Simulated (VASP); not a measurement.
# Na2Co3S2 (R-3m) in VASP: single point with r2SCAN

Aim: the single point of Na2Co3S2 with r2SCAN.

All numbers are computed with VASP 6.6.1; they aren't measurements. Logs are shortened: lines on timing, memory, paths and dates and some standing lists are left out, and cuts for length are marked.

## 1. The cell of the first run

It takes space group R-3m (No. 166, trigonal). Conventional cell: a = 5.239 Å, b = 5.239 Å, c = 12.837 Å, α = 90.00°, β = 90.00°, γ = 120.00°. Within 2.8 Å of Co (site symmetry 2/m) lie 2 S at 2.13 Å and 4 Co at 2.62 Å and 4 Na at 2.62 Å. Within 2.8 Å of S (site symmetry 3m) lie 3 Co at 2.13 Å and 1 Na at 2.79 Å. Within 3.5 Å of Na (site symmetry -3m) lie 6 Co at 2.62 Å and 8 S at 2.79 to 3.37 Å. Within 3.8 Å of Na (site symmetry -3m) lie 6 Co at 2.62 Å and 8 S at 3.09 to 3.63 Å and 6 Na at 3.70 Å.

## 2. Single point, r2SCAN, collinear spin

Input file POSCAR:

```
Na2Co3S2
1.0
    2.6193987700      4.5369279600      0.0000000000
   -2.6193987700      4.5369279600      0.0000000000
    0.0000000000     -3.0246149700      4.2789289200
Co S Na
3 2 2
Direct
    0.0000000000      0.0000000000      0.5000000000
    0.5000000000      0.0000000000      0.5000000000
    0.0000000000      0.5000000000      0.5000000000
    0.2830000000      0.2830000000      0.8490000000
    0.7170000000      0.7170000000      0.1510000000
    0.5000000000      0.5000000000      0.5000000000
    0.0000000000      0.0000000000      0.0000000000
```

Input file INCAR.step1:

```
SYSTEM = Na2Co3S2
PREC = Accurate ; ENCUT = 520
ISMEAR = -5 ; SIGMA = 0.1224
LREAL = .False. ; LASPH = .True.
NELM = 150 ; ISPIN = 2
MAGMOM = 1.68 1.68 1.68 0.07 0.07 -0.03 -0.04 ; LMAXMIX = 4
GGA = PE ; ALGO = Normal
EDIFF = 1E-4 ; LWAVE = .True.
LCHARG = .False.
```

Input file INCAR.step2:

```
SYSTEM = Na2Co3S2
PREC = Accurate ; ENCUT = 520
EDIFF = 1E-7 ; ISMEAR = 0
SIGMA = 0.1224 ; LREAL = .False.
LASPH = .True. ; NELM = 150
ALGO = Normal ; ISIF = 2
LWAVE = .False. ; LCHARG = .False.
ISPIN = 2 ; MAGMOM = 1.68 1.68 1.68 0.07 0.07 -0.03 -0.04
LORBIT = 10 ; LMAXMIX = 4
METAGGA = R2SCAN ; LMIXTAU = .True.
ISTART = 1
```

Input file KPOINTS:

```
regular mesh
0
Gamma
  5 5 5
  0 0 0
```

Potentials or basis: VASP PAW PBE potentials, release 64 (Co, S, Na_pv).

On the command line:

```bash
$ cat potpaw_PBE.64/Co/POTCAR potpaw_PBE.64/S/POTCAR potpaw_PBE.64/Na_pv/POTCAR > POTCAR
$ cp INCAR.step1 INCAR
$ mpirun -np 1 vasp_std > vasp.out
$ cp INCAR.step2 INCAR
$ mpirun -np 1 vasp_std > vasp.out
```

OUTCAR:

```text
SYSTEM = Na2Co3S2
   PREC = Accurate
   ENCUT = 520
   EDIFF = 1E-7
   ISMEAR = 0
   LREAL = .False.
   LASPH = .True.
   NELM = 150
   ISIF = 2
   ISPIN = 2
   LORBIT = 10
   METAGGA = R2SCAN
   ISTART = 1

 ion  position               nearest neighbor table
   1  0.000  0.000  0.500-   4 2.13   5 2.13   2 2.62   3 2.62   3 2.62   2 2.62   6 2.62   6 2.62
                             7 2.62   7 2.62
   2  0.500  0.000  0.500-   4 2.13   5 2.13   1 2.62   6 2.62   6 2.62   1 2.62   3 2.62   3 2.62
                             7 2.62   7 2.62
   3  0.000  0.500  0.500-   4 2.13   5 2.13   1 2.62   6 2.62   1 2.62   6 2.62   2 2.62   2 2.62
                             7 2.62   7 2.62
   4  0.283  0.283  0.849-   2 2.13   3 2.13   1 2.13   6 2.79
   5  0.717  0.717  0.151-   2 2.13   3 2.13   1 2.13   6 2.79
   6  0.500  0.500  0.500-   2 2.62   3 2.62   2 2.62   3 2.62   1 2.62   1 2.62   5 2.79   4 2.79

   7  0.000  0.000  0.000-   1 2.62   1 2.62   3 2.62   2 2.62   3 2.62   2 2.62

  LATTYP: Found a trigonal (rhomboedric) cell.
 ALAT       =     5.2399974426
 COS(alpha) =     0.5002289629

  Lattice vectors:

 A1 = (   2.6193987700,   1.5123129900,   4.2789289200)
 A2 = (  -2.6193987700,   1.5123129900,   4.2789289200)
 A3 = (   0.0000000000,  -3.0246149700,   4.2789289200)

Analysis of symmetry for initial positions (statically):
=====================================================================
 Subroutine PRICEL returns:
 Original cell was already a primitive cell.

 Routine SETGRP: Setting up the symmetry group for a
 trigonal (rhombohedral) supercell.

 Subroutine GETGRP returns: Found 12 space group operations
 (whereof 12 operations were pure point group operations)
 out of a pool of 12 trial point group operations.

The static configuration has the point symmetry D_3d.

Analysis of symmetry for dynamics (positions and initial velocities):
=====================================================================
 Subroutine PRICEL returns:
 Original cell was already a primitive cell.

 Routine SETGRP: Setting up the symmetry group for a
 trigonal (rhombohedral) supercell.

 Subroutine GETGRP returns: Found 12 space group operations
 (whereof 12 operations were pure point group operations)
 out of a pool of 12 trial point group operations.

The dynamic configuration has the point symmetry D_3d.

Analysis of structural, dynamic, and magnetic symmetry:
=====================================================================
 Subroutine PRICEL returns:
 Original cell was already a primitive cell.
[... 151 lines left out ...]

 Free energy of the ion-electron system (eV)
  ---------------------------------------------------
  ext. energy  EPLUGINS =         0.00000000
  ---------------------------------------------------
  free energy    TOTEN  =       -63.20075925 eV

  energy without entropy =      -63.17393505  energy(sigma->0) =      -63.18734715

 E-fermi :   6.2974     XC(G=0): -11.4580

 val. band max:        6.2886490606   @ k =   0.4000   0.0000   0.0000
 cond. band min:       6.3146966652   @ k =   0.4000   0.0000   0.2000
 fundamental gap:      0.0260476046
 Fermi energy:         6.2974333262

 spin component 1

 k-point     1 :       0.0000    0.0000    0.0000
  band No.  band energies     occupation
      1     -18.3815      1.00000
      2     -18.3812      1.00000
      3     -18.3157      1.00000
      4     -18.2700      1.00000
      5     -18.2466      1.00000
      6     -18.2462      1.00000
[... 692 lines left out ...]
     33      11.1781      0.00000
     34      12.2248      0.00000
 Fermi energy:         6.2974333262

 spin component 2

 k-point     1 :       0.0000    0.0000    0.0000
  band No.  band energies     occupation
      1     -18.3948      1.00000
      2     -18.3945      1.00000
      3     -18.3265      1.00000
      4     -18.2968      1.00000
      5     -18.2540      1.00000
      6     -18.2536      1.00000
[... 692 lines left out ...]
     33      11.6625      0.00000
     34      12.6174      0.00000

------------------------ aborting loop because EDIFF is reached ----------------------------------------

  FORCE on cell =-STRESS in cart. coord.  units (eV):
  Direction    XX          YY          ZZ          XY          YZ          ZX
  --------------------------------------------------------------------------------------
  -------------------------------------------------------------------------------------
  Total        6.3154861      6.3154755     13.3773724      0.0000000      0.0000115      0.0000000
  in kB       99.4921446     99.4919781    210.7428399      0.0000000      0.0001808      0.0000000
  external PRESSURE =     136.5756542 kB  Pullay stress =       0.0000000 kB

 VOLUME and BASIS-vectors are now :
 -----------------------------------------------------------------------------
  energy-cutoff  :      520.00
  volume of cell :      101.70
      direct lattice vectors                 reciprocal lattice vectors
     2.619398770  4.536927960  0.000000000     0.190883498  0.110206731  0.077901020
    -2.619398770  4.536927960  0.000000000    -0.190883498  0.110206731  0.077901020
     0.000000000 -3.024614970  4.278928920     0.000000000  0.000000000  0.233703345

 POSITION                                       TOTAL-FORCE (eV/Angst)
 -----------------------------------------------------------------------------------
      0.00000     -1.51231      2.13946         0.000000     -0.000000      0.000000
      1.30970      0.75616      2.13946         0.000000     -0.000000      0.000000
     -1.30970      0.75616      2.13946         0.000000     -0.000000      0.000000
      0.00000      0.00000      3.63281        -0.000000      0.000000      0.371088
      0.00000      6.04924      0.64612        -0.000000     -0.000000     -0.371088
      0.00000      3.02462      2.13946        -0.000000      0.000000      0.000000
      0.00000      0.00000      0.00000        -0.000000     -0.000000      0.000000
 -----------------------------------------------------------------------------------
    total drift:                               -0.000000      0.000000     -0.000000

  FREE ENERGIE OF THE ION-ELECTRON SYSTEM (eV)
  ---------------------------------------------------
  free  energy   TOTEN  =       -63.2007592515 eV

  energy  without entropy=      -63.1739350454  energy(sigma->0) =      -63.18734715

 total charge

# of ion       s       p       d       tot
------------------------------------------
    1        0.510   0.486   7.401   8.397
    2        0.510   0.486   7.401   8.397
    3        0.510   0.486   7.401   8.397
    4        1.331   2.447   0.000   3.778
    5        1.331   2.447   0.000   3.778
    6        0.109   6.024   0.000   6.133
    7        0.108   6.022   0.000   6.130
--------------------------------------------------
tot          4.408  18.399  22.204  45.011

 magnetization (x)

# of ion       s       p       d       tot
------------------------------------------
    1        0.010  -0.003   1.548   1.555
    2        0.010  -0.003   1.548   1.555
    3        0.010  -0.003   1.548   1.555
    4        0.002   0.075   0.000   0.077
    5        0.002   0.075   0.000   0.077
    6       -0.012  -0.008   0.000  -0.020
    7       -0.017  -0.010   0.000  -0.027
--------------------------------------------------
tot          0.004   0.124   4.645   4.773
```

OUTCAR.step1:

```text
SYSTEM = Na2Co3S2
   PREC = Accurate
   ENCUT = 520
   ISMEAR = -5
   LREAL = .False.
   LASPH = .True.
   NELM = 150
[... 1664 lines left out ...]
      0.00000      6.04924      0.64612        -0.000000     -0.000000     -0.004604
      0.00000      3.02462      2.13946         0.000000     -0.000000      0.000000
      0.00000      0.00000      0.00000        -0.000000     -0.000000      0.000000
 -----------------------------------------------------------------------------------
    total drift:                               -0.000000      0.000000     -0.000000

  FREE ENERGIE OF THE ION-ELECTRON SYSTEM (eV)
  ---------------------------------------------------
  free  energy   TOTEN  =       -31.7713122987 eV

  energy  without entropy=      -31.7713122987  energy(sigma->0) =      -31.77131230
```

OSZICAR.step1:

```text
N       E                     dE             d eps       ncg     rms          rms(c)
DAV:   1     0.493835292175E+03    0.49384E+03   -0.24572E+04  2608   0.187E+03
DAV:   2     0.206906801089E+02   -0.47314E+03   -0.45921E+03  2584   0.458E+02
DAV:   3    -0.314337484767E+02   -0.52124E+02   -0.49790E+02  3012   0.165E+02
DAV:   4    -0.341827108622E+02   -0.27490E+01   -0.27065E+01  2956   0.360E+01
DAV:   5    -0.342715405678E+02   -0.88830E-01   -0.89133E-01  3116   0.633E+00    0.209E+01
DAV:   6    -0.378104797027E+02   -0.35389E+01   -0.56080E+01  3056   0.856E+01    0.257E+01
DAV:   7    -0.316489224917E+02    0.61616E+01   -0.30028E+01  3172   0.669E+01    0.698E+00
DAV:   8    -0.318614986916E+02   -0.21258E+00   -0.24658E+00  2810   0.835E+00    0.374E+00
DAV:   9    -0.317701895798E+02    0.91309E-01   -0.24590E-01  3516   0.550E+00    0.147E+00
DAV:  10    -0.317672991656E+02    0.28904E-02   -0.50517E-02  3628   0.154E+00    0.723E-01
DAV:  11    -0.317693819228E+02   -0.20828E-02   -0.41667E-03  3496   0.549E-01    0.382E-01
DAV:  12    -0.317701087456E+02   -0.72682E-03   -0.18602E-03  3590   0.542E-01    0.244E-01
DAV:  13    -0.317705565136E+02   -0.44777E-03   -0.71359E-04  2714   0.328E-01    0.186E-01
DAV:  14    -0.317714025593E+02   -0.84605E-03   -0.69438E-04  2656   0.295E-01    0.633E-02
DAV:  15    -0.317713122987E+02    0.90261E-04   -0.16506E-04  1510   0.206E-01
   1 F= -.31771312E+02 E0= -.31771312E+02  d E =0.000000E+00  mag=     3.3339
```

Wall time 12 min (1 thread of Intel Xeon Platinum 8488C (Sapphire Rapids), shared host); peak memory 0.37 GiB.

What came out:

```
Free energy                                           : -63.2008 eV
Pressure                                              : 13.7 GPa
Largest force                                         : 0.371 eV/Å
Net moment                                            : 4.65 μB per cell
Site moments                                          : Co +1.55; S +0.08; Na -0.02, -0.03 μB
Valence electrons inside the program's atomic spheres : Co 8.40; S 3.78; Na 6.13
```

Forces on the atoms (eV/Å):
```
Co   0.000  0.000  0.000
Co   0.000  0.000  0.000
Co   0.000  0.000  0.000
S    0.000  0.000  0.371
S    0.000  0.000 -0.371
Na   0.000  0.000  0.000
Na   0.000  0.000  0.000
```

Caveat: the stress differs along the axes, from 10 to 21 GPa; the PAW data sets were made with another functional, which shifts forces and pressure a little. With open d or f shells a metallic result of r2SCAN can be an artefact of self-interaction; +U or a hybrid may open a gap.
